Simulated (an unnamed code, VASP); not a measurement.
# Two plane-wave programs on TiPbS3

```
Pb Ti S
1.0
     4.75762    0.00000    0.00000
     0.00000    4.75762    0.00000
     0.00000    0.00000    4.75762
Pb Ti S
1 1 3
Direct
  0.00000 0.00000 0.00000
  0.50000 0.50000 0.50000
  0.50000 0.50000 0.00000
  0.50000 0.00000 0.50000
  0.00000 0.50000 0.50000
```

Alike in both runs: task single point; functional HSE06; k mesh 4 × 4 × 4; occupations fermi-dirac, width 0.02 eV; no spin polarisation.

|  | VASP | unnamed code |
| --- | --- | --- |
| version | VASP 6.6.1 | unnamed code |
| potentials or method | VASP PAW PBE potentials, release 64 (Pb_d, Ti_sv, S) | plane waves, PAW |
| plane-wave cutoff (eV) | 520 | 420 |
| valence electrons in the cell | 44 | 44 |

```tsv
	VASP	unnamed code	unnamed code less VASP
pressure (GPa)	-1.0	-0.8	+0.15
```

The unnamed code's warnings: stress exchange threshold loose, stress scf threshold loose.

Neither program's run includes spin-orbit coupling.
